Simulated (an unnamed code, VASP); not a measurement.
## Two plane-wave programs on Br

```
Br
1.0
     2.61717    0.00000    0.00000
     0.00000    3.40224    0.00000
    -0.08877    0.00000    8.87666
Br
2
Cartesian
  0.0000 0.0000 0.0000
  1.2642 1.7011 4.4383
```

Change from the starting cell: shear of c along a, cell held, atoms relaxed: -1.0 %.

Alike in both runs: task single point; functional PBE; k mesh 16 × 12 × 6; occupations gaussian, width 0.1 eV; no spin polarisation.

```csv
,VASP,unnamed code
version,VASP 6.6.1,unnamed code
potentials or method,"VASP PAW PBE potentials, release 64 (Br)","scalar-relativistic, plane waves, PAW"
plane-wave cutoff (eV),520,420
valence electrons in the cell,14,14
```

VASP gave:

* gap on the k mesh at the Fermi level (eV): none
* pressure (GPa): -0.1
* traceless stress, the component that is largest in VASP (GPa): -0.69

**Question.** What did the unnamed code give for the same quantities?

**Answer.** gap on the k mesh at the Fermi level (eV): none; pressure (GPa): -0.1; traceless stress, the component that is largest in VASP (GPa): -0.70.

A gap of «none» marks a metal or a gap that the smearing closes. With one functional, cell and mesh, what is left measures potentials, basis and numerics.

Cost of the runs:

|  | VASP | unnamed code |
| --- | --- | --- |
| wall time | not given | 7.6 s |
| run on | 1 core | 1 thread |
| processor | Intel Xeon Platinum 8559C (Emerald Rapids) | not recorded |
| launch command | `mpirun -np 1 vasp_std > vasp.out` | `dft run input.yaml --threads 1 --pin off --max-ram 1331MiB --backend cpu --events-out ev --progress --plain --runs-dir out` |

Each run was timed once on a shared host, so it is rough. A run may also have computed things that aren't shown. The unnamed code was a development build.
